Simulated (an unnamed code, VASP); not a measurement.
# PdSO: VASP beside the unnamed code

```
CELL_PARAMETERS angstrom
3.85819 0.00000 0.00000
-1.92910 3.34129 0.00000
0.00000 0.00000 29.56388
ATOMIC_POSITIONS crystal
Pd 0.33333 0.66667 0.30204
O 0.66667 0.33333 0.33281
S 0.66667 0.33333 0.27842
```

Alike in both runs: task single point; functional PBE; k mesh 12 × 12 × 1; occupations fermi-dirac, width 0.02 eV; no spin polarisation.

|  | VASP | unnamed code |
| --- | --- | --- |
| version | VASP 6.6.1 | unnamed code |
| potentials or method | VASP PAW PBE potentials, release 64 (Pd_sv_GW, O, S) | plane waves, PAW |
| plane-wave cutoff (eV) | 520 | 420 |
| valence electrons in the cell | 30 | 30 |

```tsv
	VASP	unnamed code	unnamed code less VASP
rms of the force components (eV/Å)	0.238	0.268	+0.0297
```

Atom by atom the forces differ by 0.031 eV/Å (rms over components).

Run times:

|  | VASP | unnamed code |
| --- | --- | --- |
| wall time | not given | 10 s |
| run on | 1 core | 2 threads |
| processor | Intel Xeon Platinum 8375C (Ice Lake) | Arm Neoverse V1 |
| launch command | `mpirun -np 1 vasp_std > vasp.out` | `dft run input.yaml --threads 2 --pin off --max-ram 2764MiB --backend cpu --events-out ev --progress --plain --runs-dir out` |

Each time is that of a single run on a shared host, so it is rough. A time includes anything else that the run computed. The unnamed code was a development build. These times show the scale of the cost.
